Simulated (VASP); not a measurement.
A run of VASP 6.6.1 is set up as follows.

Contents of INCAR:

```
SYSTEM = Ca3As
PREC     = Accurate       ! precision mode
ENCUT    = 500            ! plane-wave cutoff, eV
EDIFF    = 1E-7           ! SCF threshold, eV
ISMEAR   = 0              ! smearing method
SIGMA    = 0.2            ! smearing width, eV
LREAL    = .False.        ! projectors in reciprocal space
LASPH    = .True.         ! aspherical terms in the spheres
NELM     = 120            ! most SCF steps
ALGO     = Normal         ! electronic algorithm
ISIF     = 3              ! what is computed and relaxed
LWAVE    = .False.        ! write WAVECAR
LCHARG   = .False.        ! write CHGCAR
GGA      = PE             ! functional
IBRION   = 2              ! ionic algorithm
NSW      = 36             ! ionic steps
EDIFFG   = -0.08          ! ionic threshold
GGA_COMPAT= .False.      
NELMIN   = 4
```

The input KPOINTS:

```
regular mesh
0
Gamma
  5 5 5
  0 0 0
```

File POSCAR:

```
Ca3As
1.0
   -3.0679937700      3.0679937700      3.0679937700
    3.0679937700     -3.0679937700      3.0679937700
    3.0679937700      3.0679937700     -3.0679937700
Ca As
3 1
Direct
    0.0000000000      0.5000000000      0.5000000000
    0.5000000000      0.0000000000      0.5000000000
    0.5000000000      0.5000000000      0.0000000000
    0.0000000000      0.0000000000      0.0000000000
```

Potentials or basis: VASP PAW PBE potentials, release 64 (Ca_sv, As).

Command:

```sh
$ cat potpaw_PBE.64/Ca_sv/POTCAR potpaw_PBE.64/As/POTCAR > POTCAR
$ mpirun -np 1 vasp_std > vasp.out
```

Q: What does it give for the relaxed cell?

A: a = 5.659 Å, b = 5.659 Å, c = 5.659 Å, α = 109.47°, β = 109.47°, γ = 109.47°.

Q: Predict the relaxed volume.

A: 34.88 Å³/atom.

The path:
| step | energy change (eV) | largest force (eV/Å) | pressure (GPa) | volume (Å³) |
| --- | --- | --- | --- | --- |
| 1 | 0.0000 | 0.0000 | 4.15 | 115.51 |
| 2 | -0.2245 | 0.0000 | 1.51 | 128.47 |
| 3 | -0.2675 | 0.0000 | -0.18 | 139.54 |

Caveat: the volume moved by over 15 % at a fixed basis, so the end points are rough.

Timing: the PBE cell relaxation behind this (4 atoms in its input) took 1.7 min on one MPI rank of Intel Xeon 8481C. The host was shared with other jobs.
